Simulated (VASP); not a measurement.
# Cr2O (antifluorite type) (Fm-3m) in VASP: a series of runs, part 2 of 2

VASP 6.6.1.

## Step 3: Single point, PBE

Input file INCAR:

```
PREC = Accurate
ENCUT = 600
EDIFF = 1E-6
ISMEAR = -1
SIGMA = 0.06122561905347299
LREAL = F
LASPH = T
NELM = 120
ALGO = Normal
ISIF = 2
LWAVE = F
LCHARG = F
GGA = PE
NBANDS = 22
GGA_COMPAT = F
```

Input file KPOINTS:

```
regular mesh
0
Gamma
  13 13 13
```

Input file POSCAR:

```
Cr2O
1.0
    0.0000000000      2.4447432379      2.4447432379
    2.4447432379      0.0000000000      2.4447432379
    2.4447432379      2.4447432379      0.0000000000
Cr O
2 1
Direct
    0.2500000000      0.2500000000      0.2500000000
    0.7500000000      0.7500000000      0.7500000000
    0.0000000000      0.0000000000      0.0000000000
```

Potentials or basis: VASP PAW PBE potentials, release 64 (Cr_pv, O).

The run is started by

```bash
cat potpaw_PBE.64/Cr_pv/POTCAR potpaw_PBE.64/O/POTCAR > POTCAR
mpirun -np 1 vasp_std > vasp.out
```

OUTCAR:

```text
PREC = Accurate
   ENCUT = 600
   EDIFF = 1E-6
   ISMEAR = -1
   LREAL = F
   LASPH = T
   NELM = 120
   ISIF = 2
   GGA = PE

 ion  position               nearest neighbor table
   1  0.250  0.250  0.250-   3 2.12   3 2.12   3 2.12   3 2.12   2 2.44   2 2.44   2 2.44   2 2.44
                             2 2.44   2 2.44
   2  0.750  0.750  0.750-   3 2.12   3 2.12   3 2.12   3 2.12   1 2.44   1 2.44   1 2.44   1 2.44
                             1 2.44   1 2.44
   3  0.000  0.000  0.000-   2 2.12   2 2.12   2 2.12   1 2.12   2 2.12   1 2.12   1 2.12   1 2.12

  LATTYP: Found a face centered cubic cell.
 ALAT       =     4.8894864758

  Lattice vectors:

 A1 = (   0.0000000000,   2.4447432379,   2.4447432379)
 A2 = (   2.4447432379,   0.0000000000,   2.4447432379)
 A3 = (   2.4447432379,   2.4447432379,   0.0000000000)

Analysis of symmetry for initial positions (statically):
=====================================================================
 Subroutine PRICEL returns:
 Original cell was already a primitive cell.

 Routine SETGRP: Setting up the symmetry group for a
 face centered cubic supercell.

 Subroutine GETGRP returns: Found 48 space group operations
 (whereof 48 operations were pure point group operations)
[... 165 lines left out ...]
 E-fermi :  11.3232     XC(G=0): -13.4313

 val. band max:       11.3192368235   @ k =  -0.2308   0.2308   0.0000
 cond. band min:      11.3268920974   @ k =  -0.3077   0.2308   0.0000
 fundamental gap:      0.0076552739
 Fermi energy:        11.3232407106

 k-point     1 :       0.0000    0.0000    0.0000
  band No.  band energies     occupation
      1     -32.2670      2.00000
      2     -32.2670      2.00000
      3     -32.2670      2.00000
      4     -31.7362      2.00000
      5     -31.7362      2.00000
      6     -31.7362      2.00000
[... 589 lines left out ...]
     21      13.9255      0.00000
     22      17.0081      0.00000

 [... further k-points ...]

------------------------ aborting loop because EDIFF is reached ----------------------------------------

  FORCE on cell =-STRESS in cart. coord.  units (eV):
  Direction    XX          YY          ZZ          XY          YZ          ZX
  --------------------------------------------------------------------------------------
  -------------------------------------------------------------------------------------
  Total        1.7070596      1.7070596      1.7070596      0.0000000      0.0000000      0.0000000
  in kB       93.5900149     93.5900149     93.5900149      0.0000000      0.0000000      0.0000000
  external PRESSURE =      93.5900149 kB  Pullay stress =       0.0000000 kB

 VOLUME and BASIS-vectors are now :
 -----------------------------------------------------------------------------
  energy-cutoff  :      600.00
  volume of cell :       29.22
      direct lattice vectors                 reciprocal lattice vectors
     0.000000000  2.444743238  2.444743238    -0.204520455  0.204520455  0.204520455
     2.444743238  0.000000000  2.444743238     0.204520455 -0.204520455  0.204520455
     2.444743238  2.444743238  0.000000000     0.204520455  0.204520455 -0.204520455

 POSITION                                       TOTAL-FORCE (eV/Angst)
 -----------------------------------------------------------------------------------
      1.22237      1.22237      1.22237         0.000000      0.000000     -0.000000
      3.66711      3.66711      3.66711        -0.000000      0.000000     -0.000000
      0.00000      0.00000      0.00000        -0.000000     -0.000000      0.000000
 -----------------------------------------------------------------------------------
    total drift:                                0.000000      0.000000      0.000000

  FREE ENERGIE OF THE ION-ELECTRON SYSTEM (eV)
  ---------------------------------------------------
  free  energy   TOTEN  =       -23.0700273824 eV

  energy  without entropy=      -23.0173872637  energy(sigma->0) =      -23.04370732
```

OSZICAR:

```text
N       E                     dE             d eps       ncg     rms          rms(c)
DAV:   1     0.341882459732E+03    0.34188E+03   -0.18570E+04  3704   0.185E+03
DAV:   2    -0.638724820341E+01   -0.34827E+03   -0.33146E+03  3840   0.500E+02
DAV:   3    -0.255938023071E+02   -0.19207E+02   -0.18279E+02  4110   0.124E+02
DAV:   4    -0.259468532545E+02   -0.35305E+00   -0.35128E+00  4066   0.163E+01
DAV:   5    -0.259554766589E+02   -0.86234E-02   -0.86204E-02  5030   0.245E+00    0.184E+01
DAV:   6    -0.241068627375E+02    0.18486E+01   -0.24151E+01  5134   0.495E+01    0.894E+00
DAV:   7    -0.230776828261E+02    0.10292E+01   -0.33657E+00  5334   0.223E+01    0.477E+00
DAV:   8    -0.230749476231E+02    0.27352E-02   -0.39374E-01  4014   0.489E+00    0.615E-01
DAV:   9    -0.230697233903E+02    0.52242E-02   -0.33674E-02  4638   0.168E+00    0.552E-01
DAV:  10    -0.230701104529E+02   -0.38706E-03   -0.15471E-03  4664   0.292E-01    0.768E-02
DAV:  11    -0.230700487023E+02    0.61751E-04   -0.27770E-04  4872   0.179E-01    0.376E-02
DAV:  12    -0.230700270861E+02    0.21616E-04   -0.49986E-05  4520   0.546E-02    0.422E-03
DAV:  13    -0.230700273824E+02   -0.29633E-06   -0.45938E-06  4266   0.142E-02
   1 F= -.23070027E+02 E0= -.23043707E+02  d E =-.526401E-01
```

Run time: 40 s. Hardware: 1 thread of AMD EPYC 9R45 (Zen 5), shared host; peak memory 0.17 GiB.

What came out:

* Free energy: -23.0700 eV
* Pressure: 9.4 GPa
* Band gap on the k mesh: zero (bands 15 and 16 overlap by 1.10 eV)

Caveat: the cell stands under pressure; the run has no spin polarisation. Spin polarisation is off, so any magnetic state and its effect on volume and gap are missing.

## Step 4: Single point, PBE

This run uses another cell than the first one, of 9.94 Å³/atom.

Input file INCAR:

```
PREC = Accurate ; ENCUT = 600
EDIFF = 1E-6 ; ISMEAR = -1
SIGMA = 0.06122561905347299 ; LREAL = F
LASPH = T ; NELM = 120
ALGO = Normal ; ISIF = 2
LWAVE = F ; LCHARG = F
GGA = PE ; NBANDS = 22
GGA_COMPAT = F
```

KPOINTS is that of step 3.

Input file POSCAR:

```
Cr2O
1.0
    0.0000000000      2.4616040689      2.4616040689
    2.4616040689      0.0000000000      2.4616040689
    2.4616040689      2.4616040689      0.0000000000
Cr O
2 1
Direct
    0.2500000000      0.2500000000      0.2500000000
    0.7500000000      0.7500000000      0.7500000000
    0.0000000000      0.0000000000      0.0000000000
```

The run is started by

```bash
cat potpaw_PBE.64/Cr_pv/POTCAR potpaw_PBE.64/O/POTCAR > POTCAR
mpirun -np 1 vasp_std > vasp.out
```

It took 41 s on 1 thread of AMD EPYC 9R45 (Zen 5), shared host; peak memory 0.17 GiB.

The run converged. Its results:

| Quantity | Value |
| --- | --- |
| Free energy | -23.0974 eV |
| Pressure | 4.5 GPa |
| Band gap on the k mesh | zero (bands 15 and 16 overlap by 1.07 eV) |

Levels at points of the mesh, in eV from the Fermi level:
| k point | band 11 | band 12 | band 13 | band 14 | band 15 | band 16 | band 17 | band 18 | band 19 | band 20 |
| --- | --- | --- | --- | --- | --- | --- | --- | --- | --- | --- |
| (0.00, 0.00, 0.00) | -3.49 | -3.49 | -3.31 | 0.73 | 0.73 | 0.73 | 1.42 | 1.42 | 1.42 | 2.68 |

Caveat: the cell stands under pressure; the run has no spin polarisation. With open d or f shells a metallic result of PBE can be an artefact of self-interaction; +U or a hybrid may open a gap.

## Step 5: Single point, PBE

This run uses another cell than the first one, of 9.94 Å³/atom.

Input file INCAR:

```
SYSTEM = Cr2O
PREC = Accurate
ENCUT = 600
EDIFF = 1E-6
ISMEAR = -1
SIGMA = 0.06122561905347299
LREAL = .False.
LASPH = .True.
NELM = 120
ALGO = Normal
ISIF = 2
LWAVE = .False.
LCHARG = .False.
GGA = PE
NBANDS = 22
GGA_COMPAT = .False.
```

Input file KPOINTS:

```
Automatic mesh
0
Gamma
  13 13 13
  0 0 0
```

POSCAR is that of step 4.

The run is started by

```bash
cat potpaw_PBE.64/Cr_pv/POTCAR potpaw_PBE.64/O/POTCAR > POTCAR
mpirun -np 1 vasp_std > vasp.out
```

It took 40 s on 1 thread of AMD EPYC 9R45 (Zen 5), shared host; peak memory 0.17 GiB.

Results (log left out):

```
Free energy            : -23.0974 eV
Pressure               : 4.5 GPa
Band gap on the k mesh : zero (bands 15 and 16 overlap by 1.07 eV)
```

Levels at points of the mesh, in eV from the Fermi level:
| k point | band 11 | band 12 | band 13 | band 14 | band 15 | band 16 | band 17 | band 18 | band 19 | band 20 |
| --- | --- | --- | --- | --- | --- | --- | --- | --- | --- | --- |
| (0.00, 0.00, 0.00) | -3.49 | -3.49 | -3.31 | 0.73 | 0.73 | 0.73 | 1.42 | 1.42 | 1.42 | 2.68 |

Caveat: the cell stands under pressure; the run has no spin polarisation. With open d or f shells a metallic result of PBE can be an artefact of self-interaction; +U or a hybrid may open a gap.
